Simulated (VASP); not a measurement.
# Er (Im-3m) in VASP: notebook

Er is run at these levels: PBEsol; tasks: single point.

Program: VASP 6.6.1. These are calculated values, not measurements. Logs are shortened: lines on timing, memory, paths and dates and some standing lists are left out, and cuts for length are marked.

## Step 1: The cell of the first run

It takes space group Im-3m (No. 229, cubic). The conventional cell has a = 3.672 Å, b = 3.672 Å, c = 3.672 Å, α = 90.00°, β = 90.00°, γ = 90.00°. Er (site symmetry m-3m) has 14 Er at 3.18 to 3.67 Å within 4.2 Å.

This isn't the form of Er at room conditions, which is hcp.

## Step 2: Single point, PBEsol (24.76 Å³/atom)

INCAR reads:

```
SYSTEM = Er
ALGO = Normal
EDIFF = 1E-6
ENCUT = 600
GGA = PS
GGA_COMPAT = .FALSE.
ISIF = 2
ISMEAR = -1
LASPH = .TRUE.
LCHARG = .FALSE.
LMAXMIX = 6
LREAL = .FALSE.
LWAVE = .FALSE.
NBANDS = 17
NELM = 200
PREC = Accurate
SIGMA = 0.05
```

KPOINTS reads:

```
k-points
0
G
  12 12 12
  0 0 0
```

POSCAR reads:

```
Er
1.0
   -1.8361554116      1.8361554116      1.8361554116
    1.8361554116     -1.8361554116      1.8361554116
    1.8361554116      1.8361554116     -1.8361554116
Er
1
Direct
    0.0000000000      0.0000000000      0.0000000000
```

Potentials or basis: VASP PAW PBE potentials, release 64 (Er).

Started as:

```bash
$ cat potpaw_PBE.64/Er/POTCAR > POTCAR
$ mpirun -np 1 vasp_std > vasp.out
```

OUTCAR:

```text
SYSTEM = Er
   EDIFF = 1E-6
   ENCUT = 600
   GGA = PS
   ISIF = 2
   ISMEAR = -1
   LASPH = .TRUE.
   LREAL = .FALSE.
   NELM = 200
   PREC = Accurate

 ion  position               nearest neighbor table
   1  0.000  0.000  0.000-

  LATTYP: Found a body centered cubic cell.
 ALAT       =     3.6723108232

  Lattice vectors:

 A1 = (  -1.8361554116,   1.8361554116,   1.8361554116)
 A2 = (   1.8361554116,  -1.8361554116,   1.8361554116)
 A3 = (   1.8361554116,   1.8361554116,  -1.8361554116)

Analysis of symmetry for initial positions (statically):
=====================================================================
 Subroutine PRICEL returns:
 Original cell was already a primitive cell.

 Routine SETGRP: Setting up the symmetry group for a
 body centered cubic supercell.

 Subroutine GETGRP returns: Found 48 space group operations
 (whereof 48 operations were pure point group operations)
 out of a pool of 48 trial point group operations.

The static configuration has the point symmetry O_h .

Analysis of symmetry for dynamics (positions and initial velocities):
=====================================================================
 Subroutine PRICEL returns:
 Original cell was already a primitive cell.

 Routine SETGRP: Setting up the symmetry group for a
 body centered cubic supercell.

 Subroutine GETGRP returns: Found 48 space group operations
 (whereof 48 operations were pure point group operations)
 out of a pool of 48 trial point group operations.

The dynamic configuration has the point symmetry O_h .

 Subroutine INISYM returns: Found 48 space group operations
 (whereof 48 operations are pure point group operations),
 and found     1 'primitive' translations

----------------------------------------------------------------------------------------

                                     Primitive cell

  volume of cell :      24.7621

  direct lattice vectors                    reciprocal lattice vectors
    -1.836155412  1.836155412  1.836155412     0.000000000  0.272308105  0.272308105
     1.836155412 -1.836155412  1.836155412     0.272308105  0.000000000  0.272308105
     1.836155412  1.836155412 -1.836155412     0.272308105  0.272308105  0.000000000

  length of vectors
     3.180314463  3.180314463  3.180314463     0.385101815  0.385101815  0.385101815

  position of ions in fractional coordinates (direct lattice)
     0.000000000  0.000000000  0.000000000

  ion indices of the primitive-cell ions
   primitive index   ion index
                 1           1

----------------------------------------------------------------------------------------

 KPOINTS: k-points

Automatic generation of k-mesh.
 Grid dimensions read from file:
 generate k-points for:   12   12   12

 Generating k-lattice:

  Cartesian coordinates                     Fractional coordinates (reciprocal lattice)
     0.000000000  0.022692342  0.022692342     0.083333333  0.000000000  0.000000000
     0.022692342  0.000000000  0.022692342     0.000000000  0.083333333  0.000000000
     0.022692342  0.022692342  0.000000000     0.000000000  0.000000000  0.083333333

  Length of vectors
     0.032091818  0.032091818  0.032091818

  Shift w.r.t. Gamma in fractional coordinates (k-lattice)
     0.000000000  0.000000000  0.000000000

 Subroutine IBZKPT returns following result:
 ===========================================

 Found     72 irreducible k-points:

 Following reciprocal coordinates:
            Coordinates               Weight
  0.000000  0.000000  0.000000      1.000000
  0.083333  0.000000  0.000000     12.000000
  0.166667  0.000000  0.000000     12.000000
  0.250000  0.000000  0.000000     12.000000
  0.333333  0.000000  0.000000     12.000000
  0.416667  0.000000  0.000000     12.000000
[... 16 lines left out ...]
  0.333333  0.083333  0.083333     24.000000
  0.416667  0.083333  0.083333     12.000000
 [... further k-points ...]
   k-points           NKPTS =     72   k-points in BZ     NKDIM =     72   number of bands    NBANDS=     17
   number of dos      NEDOS =    301   number of ions     NIONS =      1
   total plane-waves  NPLWV =  21952
   dimension x,y,z NGX =    28 NGY =   28 NGZ =   28
   dimension x,y,z NGXF=    56 NGYF=   56 NGZF=   56
   ions per type =               1
   NGX,Y,Z   is equivalent  to a cutoff of  14.64, 14.64, 14.64 a.u.
   NGXF,Y,Z  is equivalent  to a cutoff of  29.27, 29.27, 29.27 a.u.
 SYSTEM =  Er
   PREC   = accura    normal or accurate (medium, high low for compatibility)
   ISTART =      0    job   : 0-new  1-cont  2-samecut
   ICHARG =      2    charge: 1-file 2-atom 10-const
   ISPIN  =      1    spin polarized calculation?
   LNONCOLLINEAR =      F non collinear calculations
   LSORBIT =      F    spin-orbit coupling
   LASPH  =      T    aspherical Exc in radial PAW
   ENCUT  =  600.0 eV  44.10 Ry    6.64 a.u.   6.35  6.35  6.35*2*pi/ulx,y,z
   NELM   =    200;   NELMIN=  2; NELMDL= -5     # of ELM steps
   EDIFF  = 0.1E-05   stopping-criterion for ELM
   LREAL  =      F    real-space projection
   EDIFFG = 0.1E-04   stopping-criterion for IOM
   NSW    =      0    number of steps for IOM
   IBRION =     -1    ionic relax: 0-MD 1-quasi-New 2-CG
   NFREE  =      0    steps in history (QN), initial steepest desc. (CG)
   ISIF   =      2    stress and relaxation
   ISYM   =      2    0-nonsym 1-usesym 2-fastsym
   POTIM  = 0.5000    time-step for ionic-motion
   TEBEG  =    0.0;   TEEND  =   0.0 temperature during run
   PSTRESS=    0.0 pullay stress
   NELECT =      22.0000    total number of electrons
   NUPDOWN=      -1.0000    fix difference up-down
   EMIN   =  10.00;   EMAX   =-10.00  energy-range for DOS
   EFERMI =   0.00;   METHOD = LEGACY
   ISMEAR =    -1;   SIGMA  =   0.05  broadening in eV -4-tet -1-fermi 0-gaus
   EFERMI_NEDOS =   21; number of points for ismear=-14 and -15
   IALGO  =     38    algorithm
   IMIX   =      4    mixing-type and parameters
     AMIX     =   0.40;   BMIX     =  1.00
     AMIX_MAG =   1.60;   BMIX_MAG =  1.00
  volume/ion in A,a.u.               =      24.76       167.10
  Fermi-wavevector in a.u.,A,eV,Ry     =   1.573812  2.974074 33.700072  2.476885
  Thomas-Fermi vector in A             =   2.675041
   LORBIT       =      0    0 simple, 1 ext, 2 COOP (PROOUT), +10 PAW based schemes
   GGA     = PS    functional components
   LHFCALC =     F    Hartree Fock is set to
   AEXX    =    0.0000 exact exchange contribution
   IVDW    =     0    specifies the selected vdW correction
   LEPSILON=     F    determine dielectric tensor
   LRPA    =     F    only Hartree local field effects (RPA)
 non-spin polarized calculation
  energy-cutoff  :      600.00
  volume of cell :       24.76
 maximum number of plane-waves:       856
 NGX is ok and might be reduce to    28

 number of electron      21.9999990 magnetization

 Free energy of the ion-electron system (eV)
  ---------------------------------------------------
  ext. energy  EPLUGINS =         0.00000000
  ---------------------------------------------------
  free energy    TOTEN  =        -4.26418305 eV

  energy without entropy =       -4.08184965  energy(sigma->0) =       -4.17301635

 E-fermi :   2.9755     XC(G=0): -11.3741

 val. band max:        2.9744796838   @ k =   0.1667   0.0833   0.0000
 cond. band min:       2.9760050262   @ k =   0.5000   0.5000   0.5000
 fundamental gap:      0.0015253424
 Fermi energy:         2.9755386813

 k-point     1 :       0.0000    0.0000    0.0000
  band No.  band energies     occupation
      1     -45.0217      2.00000
      2     -18.7274      2.00000
      3     -18.7274      2.00000
      4     -18.7274      2.00000
      5      -2.2897      2.00000
      6       2.6329      1.99789
[... 9 lines left out ...]
     16       8.9940      0.00000
     17       8.9940      0.00000

 k-point     2 :       0.0833    0.0000    0.0000
  band No.  band energies     occupation
      1     -45.0127      2.00000
      2     -18.8281      2.00000
      3     -18.7562      2.00000
      4     -18.7285      2.00000
      5      -2.0176      2.00000
      6       2.6284      1.99807
[... 9 lines left out ...]
     16       8.6750      0.00000
     17       8.9961      0.00000

 k-point     3 :       0.1667    0.0000    0.0000
  band No.  band energies     occupation
      1     -44.9881      2.00000
      2     -19.0931      2.00000
      3     -18.8337      2.00000
      4     -18.7316      2.00000
      5      -1.2725      2.00000
      6       2.6191      1.99840
[... 9 lines left out ...]
     16       8.3839      0.00000
     17       9.0427      0.00000

 k-point     4 :       0.2500    0.0000    0.0000
  band No.  band energies     occupation
      1     -44.9543      2.00000
      2     -19.4346      2.00000
      3     -18.9375      2.00000
      4     -18.7359      2.00000
      5      -0.2774      2.00000
      6       2.6255      1.99818
[... 9 lines left out ...]
     16       8.7118      0.00000
     17       9.2096      0.00000
[... 343 lines left out ...]
      1     -44.9139      2.00000
      2     -19.7613      2.00000
      3     -19.0576      2.00000
      4     -18.8223      2.00000
      5       1.0555      2.00000
      6       2.6592      1.99643
[... 9 lines left out ...]
     16       9.7064      0.00000
     17      11.2287      0.00000

 k-point    23 :       0.3333    0.0833    0.0833
  band No.  band energies     occupation
      1     -44.8917      2.00000
      2     -19.9192      2.00000
      3     -19.1673      2.00000
      4     -18.8315      2.00000
      5       1.4532      2.00000
      6       2.6577      1.99653
[... 9 lines left out ...]
     16      10.0774      0.00000
     17      12.7327      0.00000

 k-point    24 :       0.4167    0.0833    0.0833
  band No.  band energies     occupation
      1     -44.8836      2.00000
      2     -19.9746      2.00000
      3     -19.2084      2.00000
      4     -18.8349      2.00000
      5       1.5175      2.00000
      6       2.6560      1.99665
[... 9 lines left out ...]
     16      10.2530      0.00000
     17      13.8154      0.00000

 [... further k-points ...]

------------------------ aborting loop because EDIFF is reached ----------------------------------------

  FORCE on cell =-STRESS in cart. coord.  units (eV):
  Direction    XX          YY          ZZ          XY          YZ          ZX
  --------------------------------------------------------------------------------------
  -------------------------------------------------------------------------------------
  Total        1.0230978      1.0230978      1.0230978      0.0000000     -0.0000000     -0.0000000
  in kB       66.1971743     66.1971743     66.1971743      0.0000000     -0.0000000     -0.0000000
  external PRESSURE =      66.1971743 kB  Pullay stress =       0.0000000 kB

 VOLUME and BASIS-vectors are now :
 -----------------------------------------------------------------------------
  energy-cutoff  :      600.00
  volume of cell :       24.76
      direct lattice vectors                 reciprocal lattice vectors
    -1.836155412  1.836155412  1.836155412     0.000000000  0.272308105  0.272308105
     1.836155412 -1.836155412  1.836155412     0.272308105  0.000000000  0.272308105
     1.836155412  1.836155412 -1.836155412     0.272308105  0.272308105  0.000000000

 POSITION                                       TOTAL-FORCE (eV/Angst)
 -----------------------------------------------------------------------------------
      0.00000      0.00000      0.00000         0.000000     -0.000000      0.000000
 -----------------------------------------------------------------------------------
    total drift:                               -0.000000     -0.000000      0.000000

  FREE ENERGIE OF THE ION-ELECTRON SYSTEM (eV)
  ---------------------------------------------------
  free  energy   TOTEN  =        -4.2641830525 eV

  energy  without entropy=       -4.0818496515  energy(sigma->0) =       -4.17301635
```

Run time: 39 s. Hardware: 1 thread of Intel Xeon 8481C, shared host; peak memory 0.2 GiB.

Results:

```yaml
Free_energy: -4.2642 eV
Pressure: 6.6 GPa
Band_gap_on_the_k_mesh: zero (bands 11 and 12 overlap by 0.08 eV)
```

Caveat: the cell stands under pressure; the PAW data sets were made with another functional, which shifts forces and pressure a little; spin-orbit coupling is left out, which moves the levels of the heavy elements; semilocal functionals describe open f shells poorly, which spoils levels, moments and volumes.

## Step 3: Single point, PBEsol (29.71 Å³/atom)

This run uses another cell than the first one, of 29.71 Å³/atom.

INCAR reads:

```
SYSTEM = Er
PREC = Accurate
ENCUT = 600
EDIFF = 1E-6
ISMEAR = -1
SIGMA = 0.05
LREAL = .FALSE.
LASPH = .TRUE.
NELM = 200
ALGO = Normal
ISIF = 2
LWAVE = .FALSE.
LCHARG = .FALSE.
GGA = PS
NBANDS = 17
GGA_COMPAT = .FALSE.
LMAXMIX = 6
```

KPOINTS reads:

```
regular mesh
0
G
  12 12 12
  0 0 0
```

POSCAR reads:

```
Er
1.0
   -1.9512062825      1.9512062825      1.9512062825
    1.9512062825     -1.9512062825      1.9512062825
    1.9512062825      1.9512062825     -1.9512062825
Er
1
Direct
    0.0000000000      0.0000000000      0.0000000000
```

Potentials or basis: VASP PAW PBE potentials, release 64 (Er).

Started as:

```bash
$ cat potpaw_PBE.64/Er/POTCAR > POTCAR
$ mpirun -np 1 vasp_std > vasp.out
```

Run time: 58 s. Hardware: 1 thread of Intel Xeon 8481C, shared host; peak memory 0.2 GiB.

The run converged. Its results:

| Quantity | Value |
| --- | --- |
| Free energy | -4.3554 eV |
| Pressure | 1.0 GPa |
| Band gap on the k mesh | zero (bands 11 and 12 overlap by 0.06 eV) |

Levels at points of the mesh, in eV from the Fermi level:
```tsv
k point	band 8	band 9	band 10	band 11	band 12	band 13	band 14	band 15	band 16	band 17
(0.00, 0.00, 0.00)	-0.26	-0.04	-0.04	-0.04	0.04	3.07	3.07	3.07	5.40	5.40
(0.50, 0.00, 0.00)	-0.17	-0.08	-0.07	-0.05	-0.01	1.14	1.76	5.29	6.35	8.74
(0.50, 0.50, 0.50)	-0.18	-0.18	-0.18	-0.01	-0.01	-0.01	7.00	7.00	7.00	7.91
```

Caveat: the PAW data sets were made with another functional, which shifts forces and pressure a little; spin-orbit coupling is left out, which moves the levels of the heavy elements; semilocal functionals describe open f shells poorly, which spoils levels, moments and volumes. Spin polarisation is off, so any magnetic state and its effect on volume and gap are missing.
